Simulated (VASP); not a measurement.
# PN (Pnma) in VASP: single point with PBE

Aim: the single point of PN with PBE.

Everything below comes from runs of VASP 6.6.1. Logs are shortened: lines on timing, memory, paths and dates and some standing lists are left out, and cuts for length are marked.

## (1) The cell of the first run

The structure is orthorhombic, space group Pnma (No. 62). The conventional cell has a = 6.249 Å, b = 3.045 Å, c = 3.739 Å, α = 90.00°, β = 90.00°, γ = 90.00°. P (site symmetry m) has 4 N at 1.84 to 1.96 Å and 2 P at 2.27 Å within 2.4 Å. Within 2.5 Å of N (site symmetry m) lie 4 P at 1.84 to 1.96 Å and 2 N at 2.49 Å.

The cell was generated, and may not be a known phase.

## (2) Single point, PBE, collinear spin, ferromagnetic start

Contents of INCAR:

```
PREC = Accurate
ENCUT = 520
EDIFF = 1E-7
ISMEAR = 0
SIGMA = 0.1
LREAL = F
LASPH = T
NELM = 150
ALGO = Normal
ISIF = 2
LWAVE = F
LCHARG = T
ISPIN = 2
MAGMOM = 0 0 0 0 1 1 1 1
LORBIT = 11
GGA = PE
LELF = T
LVHAR = T
NBANDS = 34
```

Contents of KPOINTS:

```
Automatic mesh
0
Gamma
  4 6 6
```

Contents of POSCAR:

```
PN
1.0
    6.2488914060      0.0000000000      0.0000000000
    0.0000000000      3.0448822647      0.0000000000
    0.0000000000      0.0000000000      3.7388952086
P N
4 4
Direct
    0.0737217862      0.7500000000      0.8119498405
    0.4262782138      0.2500000000      0.3119498405
    0.5737217862      0.7500000000      0.6880501595
    0.9262782138      0.2500000000      0.1880501595
    0.1577016150      0.2500000000      0.5136045045
    0.3422983850      0.7500000000      0.0136045045
    0.6577016150      0.2500000000      0.9863954955
    0.8422983850      0.7500000000      0.4863954955
```

Potentials or basis: VASP PAW PBE potentials, release 64 (P, N).

Run with:

```
$ cat potpaw_PBE.64/P/POTCAR potpaw_PBE.64/N/POTCAR > POTCAR
$ mpirun -np 1 vasp_std > vasp.out
```

OUTCAR:

```text
PREC = Accurate
   ENCUT = 520
   EDIFF = 1E-7
   ISMEAR = 0
   LREAL = F
   LASPH = T
   NELM = 150
   ISIF = 2
   ISPIN = 2
   LORBIT = 11
   GGA = PE

 ion  position               nearest neighbor table
   1  0.074  0.750  0.812-   6 1.84   8 1.89   5 1.96   5 1.96   4 2.27   4 2.27   4 2.93   4 2.93

   2  0.426  0.250  0.312-   5 1.84   7 1.89   6 1.96   6 1.96   3 2.27   3 2.27   3 2.93   3 2.93

   3  0.574  0.750  0.688-   8 1.84   6 1.89   7 1.96   7 1.96   2 2.27   2 2.27   2 2.93   2 2.93

   4  0.926  0.250  0.188-   7 1.84   5 1.89   8 1.96   8 1.96   1 2.27   1 2.27   1 2.93   1 2.93

   5  0.158  0.250  0.514-   2 1.84   4 1.89   1 1.96   1 1.96
   6  0.342  0.750  0.014-   1 1.84   3 1.89   2 1.96   2 1.96
   7  0.658  0.250  0.986-   4 1.84   2 1.89   3 1.96   3 1.96
   8  0.842  0.750  0.486-   3 1.84   1 1.89   4 1.96   4 1.96

  LATTYP: Found a simple orthorhombic cell.
 ALAT       =     3.0448822647
 B/A-ratio  =     1.2279276778
 C/A-ratio  =     2.0522604366

  Lattice vectors:

 A1 = (   0.0000000000,   3.0448822647,   0.0000000000)
 A2 = (   0.0000000000,   0.0000000000,   3.7388952086)
 A3 = (   6.2488914060,   0.0000000000,   0.0000000000)

Analysis of symmetry for initial positions (statically):
=====================================================================
 Subroutine PRICEL returns:
 Original cell was already a primitive cell.

 Routine SETGRP: Setting up the symmetry group for a
 simple orthorhombic supercell.

 Subroutine GETGRP returns: Found  8 space group operations
 (whereof  2 operations were pure point group operations)
 out of a pool of  8 trial point group operations.

The static configuration has the point symmetry S_2 .
 The point group associated with its full space group is D_2h.

Analysis of symmetry for dynamics (positions and initial velocities):
=====================================================================
 Subroutine PRICEL returns:
 Original cell was already a primitive cell.

 Routine SETGRP: Setting up the symmetry group for a
 simple orthorhombic supercell.

 Subroutine GETGRP returns: Found  8 space group operations
 (whereof  2 operations were pure point group operations)
 out of a pool of  8 trial point group operations.

The dynamic configuration has the point symmetry S_2 .
 The point group associated with its full space group is D_2h.

Analysis of structural, dynamic, and magnetic symmetry:
=====================================================================
 Subroutine PRICEL returns:
 Original cell was already a primitive cell.

 Routine SETGRP: Setting up the symmetry group for a
 simple orthorhombic supercell.

 Subroutine GETGRP returns: Found  8 space group operations
 (whereof  2 operations were pure point group operations)
 out of a pool of  8 trial point group operations.

The overall configuration has the point symmetry S_2 .
 The point group associated with its full space group is D_2h.

 Subroutine INISYM returns: Found  8 space group operations
 (whereof  2 operations are pure point group operations),
 and found     1 'primitive' translations

----------------------------------------------------------------------------------------

                                     Primitive cell

  volume of cell :      71.1405

  direct lattice vectors                    reciprocal lattice vectors
     6.248891406  0.000000000  0.000000000     0.160028385  0.000000000  0.000000000
     0.000000000  3.044882265  0.000000000     0.000000000  0.328419923  0.000000000
     0.000000000  0.000000000  3.738895209     0.000000000  0.000000000  0.267458686

  length of vectors
     6.248891406  3.044882265  3.738895209     0.160028385  0.328419923  0.267458686

  position of ions in fractional coordinates (direct lattice)
     0.073721786  0.750000000  0.811949840
     0.426278214  0.250000000  0.311949840
     0.573721786  0.750000000  0.688050160
     0.926278214  0.250000000  0.188050160
     0.157701615  0.250000000  0.513604505
     0.342298385  0.750000000  0.013604505
     0.657701615  0.250000000  0.986395495
     0.842298385  0.750000000  0.486395495

[... 68 lines left out ...]
   dimension x,y,z NGXF=    96 NGYF=   48 NGZF=   56
   ions per type =               4   4
   NGX,Y,Z   is equivalent  to a cutoff of  12.77, 13.10, 12.45 a.u.
   NGXF,Y,Z  is equivalent  to a cutoff of  25.54, 26.21, 24.90 a.u.
 SYSTEM =  unknown system
   PREC   = accura    normal or accurate (medium, high low for compatibility)
   ISTART =      0    job   : 0-new  1-cont  2-samecut
   ICHARG =      2    charge: 1-file 2-atom 10-const
   ISPIN  =      2    spin polarized calculation?
   LNONCOLLINEAR =      F non collinear calculations
   LSORBIT =      F    spin-orbit coupling
   LASPH  =      T    aspherical Exc in radial PAW
   ENCUT  =  520.0 eV  38.22 Ry    6.18 a.u.  11.62  5.66  6.95*2*pi/ulx,y,z
   NELM   =    150;   NELMIN=  2; NELMDL= -5     # of ELM steps
   EDIFF  = 0.1E-06   stopping-criterion for ELM
   LREAL  =      F    real-space projection
   EDIFFG = 0.1E-05   stopping-criterion for IOM
   NSW    =      0    number of steps for IOM
   IBRION =     -1    ionic relax: 0-MD 1-quasi-New 2-CG
   NFREE  =      0    steps in history (QN), initial steepest desc. (CG)
   ISIF   =      2    stress and relaxation
   ISYM   =      2    0-nonsym 1-usesym 2-fastsym
   POTIM  = 0.5000    time-step for ionic-motion
   TEBEG  =    0.0;   TEEND  =   0.0 temperature during run
   PSTRESS=    0.0 pullay stress
   NELECT =      40.0000    total number of electrons
   NUPDOWN=      -1.0000    fix difference up-down
   EMIN   =  10.00;   EMAX   =-10.00  energy-range for DOS
   EFERMI =   0.00;   METHOD = LEGACY
   ISMEAR =     0;   SIGMA  =   0.10  broadening in eV -4-tet -1-fermi 0-gaus
   EFERMI_NEDOS =   21; number of points for ismear=-14 and -15
   IALGO  =     38    algorithm
   IMIX   =      4    mixing-type and parameters
     AMIX     =   0.40;   BMIX     =  1.00
     AMIX_MAG =   1.60;   BMIX_MAG =  1.00
  volume/ion in A,a.u.               =       8.89        60.01
  Fermi-wavevector in a.u.,A,eV,Ry     =   1.351209  2.553415 24.841056  1.825766
  Thomas-Fermi vector in A             =   2.478650
   LORBIT       =     11    0 simple, 1 ext, 2 COOP (PROOUT), +10 PAW based schemes
   GGA     = PE    functional components
   LHFCALC =     F    Hartree Fock is set to
   AEXX    =    0.0000 exact exchange contribution
   IVDW    =     0    specifies the selected vdW correction
   LEPSILON=     F    determine dielectric tensor
   LRPA    =     F    only Hartree local field effects (RPA)
 spin polarized calculation
 Gauss-broadening in eV      SIGMA  =   0.10
  energy-cutoff  :      520.00
  volume of cell :       71.14
 maximum number of plane-waves:      1940
 NGX is ok and might be reduce to    48

 number of electron      40.0000002 magnetization      -0.0003054

 number of electron      40.0000002 magnetization       0.0000395

 Free energy of the ion-electron system (eV)
  ---------------------------------------------------
  ext. energy  EPLUGINS =         0.00000000
  ---------------------------------------------------
  free energy    TOTEN  =       -52.62626659 eV

  energy without entropy =      -52.62432985  energy(sigma->0) =      -52.62529822

 E-fermi :  12.3849     XC(G=0): -12.4846

 val. band max:       12.3420812457   @ k =   0.2500   0.0000   0.0000
 cond. band min:      12.4515702238   @ k =   0.0000   0.0000   0.5000
 fundamental gap:      0.1094889781
 Fermi energy:        12.3849312496

 spin component 1

 k-point     1 :       0.0000    0.0000    0.0000
  band No.  band energies     occupation
      1      -9.8950      1.00000
      2      -7.1182      1.00000
      3      -6.8547      1.00000
      4      -2.9387      1.00000
      5      -1.6158      1.00000
      6       0.1966      1.00000
[... 829 lines left out ...]
     31      20.2355      0.00000
     32      20.2355      0.00000

 [... further k-points ...]

 spin component 2

 k-point     1 :       0.0000    0.0000    0.0000
  band No.  band energies     occupation
      1      -9.8950      1.00000
      2      -7.1182      1.00000
      3      -6.8547      1.00000
      4      -2.9387      1.00000
      5      -1.6158      1.00000
      6       0.1966      1.00000
[... 829 lines left out ...]
     31      20.2355      0.00000
     32      20.2355      0.00000

 [... further k-points ...]

 [bands above 32 left out]

------------------------ aborting loop because EDIFF is reached ----------------------------------------

  FORCE on cell =-STRESS in cart. coord.  units (eV):
  Direction    XX          YY          ZZ          XY          YZ          ZX
  --------------------------------------------------------------------------------------
  -------------------------------------------------------------------------------------
  Total       -0.3903969     -0.1795917     -0.2247360      0.0000000      0.0000000      0.0000000
  in kB       -8.7922532     -4.0446416     -5.0613510      0.0000000      0.0000000      0.0000000
  external PRESSURE =      -5.9660819 kB  Pullay stress =       0.0000000 kB

 VOLUME and BASIS-vectors are now :
 -----------------------------------------------------------------------------
  energy-cutoff  :      520.00
  volume of cell :       71.14
      direct lattice vectors                 reciprocal lattice vectors
     6.248891406  0.000000000  0.000000000     0.160028385  0.000000000  0.000000000
     0.000000000  3.044882265  0.000000000     0.000000000  0.328419923  0.000000000
     0.000000000  0.000000000  3.738895209     0.000000000  0.000000000  0.267458686

 POSITION                                       TOTAL-FORCE (eV/Angst)
 -----------------------------------------------------------------------------------
      0.46068      2.28366      3.03580         0.008829      0.000000     -0.008450
      2.66377      0.76122      1.16635        -0.008829      0.000000     -0.008450
      3.58513      2.28366      2.57255         0.008829     -0.000000      0.008450
      5.78821      0.76122      0.70310        -0.008829     -0.000000      0.008450
      0.98546      0.76122      1.92031         0.005183      0.000000     -0.004544
      2.13899      2.28366      0.05087        -0.005183     -0.000000     -0.004544
      4.10991      0.76122      3.68803         0.005183     -0.000000      0.004544
      5.26343      2.28366      1.81858        -0.005183     -0.000000      0.004544
 -----------------------------------------------------------------------------------
    total drift:                                0.000000      0.000000     -0.000000

  FREE ENERGIE OF THE ION-ELECTRON SYSTEM (eV)
  ---------------------------------------------------
  free  energy   TOTEN  =       -52.6262665889 eV

  energy  without entropy=      -52.6243298476  energy(sigma->0) =      -52.62529822

 total charge

# of ion       s       p       d       tot
------------------------------------------
    1        0.975   1.329   0.000   2.305
    2        0.975   1.329   0.000   2.305
    3        0.975   1.329   0.000   2.305
    4        0.975   1.329   0.000   2.305
    5        1.257   2.517   0.000   3.774
    6        1.257   2.517   0.000   3.774
    7        1.257   2.517   0.000   3.774
    8        1.257   2.517   0.000   3.774
--------------------------------------------------
tot          8.929  15.387   0.000  24.315

 magnetization (x)

# of ion       s       p       d       tot
------------------------------------------
    1        0.000   0.000   0.000   0.000
    2        0.000   0.000   0.000   0.000
    3        0.000   0.000   0.000   0.000
    4        0.000   0.000   0.000   0.000
    5       -0.000  -0.000   0.000  -0.000
    6       -0.000  -0.000   0.000  -0.000
    7       -0.000  -0.000   0.000  -0.000
    8       -0.000  -0.000   0.000  -0.000
--------------------------------------------------
tot         -0.000  -0.000   0.000  -0.000
```

Run time: 1.7 min. Hardware: 1 thread of Intel Xeon 6975P-C (Granite Rapids), shared host; peak memory 0.29 GiB.

Results:

| Quantity | Value |
| --- | --- |
| Free energy | -52.6263 eV |
| Pressure | -0.6 GPa |
| Largest force | 0.012 eV/Å |
| Band gap on the k mesh | zero (filled and empty bands overlap) |
| Net moment | 0.00 μB per cell |
| Valence electrons inside the program's atomic spheres | P 2.31; N 3.77 |

Forces in eV/Å, atoms in the order of the input:
```
P    0.009  0.000 -0.008
P   -0.009  0.000 -0.008
P    0.009  0.000  0.008
P   -0.009  0.000  0.008
N    0.005  0.000 -0.005
N   -0.005  0.000 -0.005
N    0.005  0.000  0.005
N   -0.005  0.000  0.005
```

Levels at points of the mesh, in eV from the Fermi level:
Spin up:
| k point | band 16 | band 17 | band 18 | band 19 | band 20 | band 21 | band 22 | band 23 | band 24 | band 25 |
| --- | --- | --- | --- | --- | --- | --- | --- | --- | --- | --- |
| (0.00, 0.00, 0.00) | -5.06 | -3.82 | -2.98 | -1.03 | -0.28 | 1.81 | 2.02 | 2.62 | 3.18 | 3.22 |
| (0.50, 0.00, 0.00) | -4.06 | -3.93 | -3.93 | 0.35 | 0.35 | 0.63 | 0.63 | 1.16 | 1.16 | 3.15 |
| (0.00, 0.50, 0.00) | -6.98 | -5.01 | -5.01 | -2.26 | -2.26 | 0.13 | 0.13 | 1.84 | 1.84 | 4.84 |
| (0.50, 0.50, 0.00) | -6.51 | -4.64 | -4.64 | -4.64 | -4.64 | 1.80 | 1.80 | 1.80 | 1.80 | 4.99 |
| (0.00, 0.00, 0.50) | -4.79 | -4.25 | -4.25 | -1.13 | -1.13 | 0.07 | 0.07 | 1.64 | 1.64 | 5.03 |
| (0.50, 0.00, 0.50) | -5.04 | -4.75 | -4.75 | -0.66 | -0.66 | 1.01 | 1.01 | 1.42 | 1.42 | 3.99 |
| (0.00, 0.50, 0.50) | -4.71 | -2.98 | -2.98 | -2.93 | -2.93 | 1.96 | 1.96 | 4.46 | 4.46 | 5.32 |
| (0.50, 0.50, 0.50) | -7.52 | -1.87 | -1.87 | -1.87 | -1.87 | 3.91 | 3.91 | 3.91 | 3.91 | 6.31 |
Spin down:
```
           k point  band 16  band 17  band 18  band 19  band 20  band 21  band 22  band 23  band 24  band 25
(0.00, 0.00, 0.00)    -5.06    -3.82    -2.98    -1.03    -0.28     1.81     2.02     2.62     3.18     3.22
(0.50, 0.00, 0.00)    -4.06    -3.93    -3.93     0.35     0.35     0.63     0.63     1.16     1.16     3.15
(0.00, 0.50, 0.00)    -6.98    -5.01    -5.01    -2.26    -2.26     0.13     0.13     1.84     1.84     4.84
(0.50, 0.50, 0.00)    -6.51    -4.64    -4.64    -4.64    -4.64     1.80     1.80     1.80     1.80     4.99
(0.00, 0.00, 0.50)    -4.79    -4.25    -4.25    -1.13    -1.13     0.07     0.07     1.64     1.64     5.03
(0.50, 0.00, 0.50)    -5.04    -4.75    -4.75    -0.66    -0.66     1.01     1.01     1.42     1.42     3.99
(0.00, 0.50, 0.50)    -4.71    -2.98    -2.98    -2.93    -2.93     1.96     1.96     4.46     4.46     5.32
(0.50, 0.50, 0.50)    -7.52    -1.87    -1.87    -1.87    -1.87     3.91     3.91     3.91     3.91     6.31
```

The gap in the log of VASP goes by the Fermi energy; the results here count the filled bands.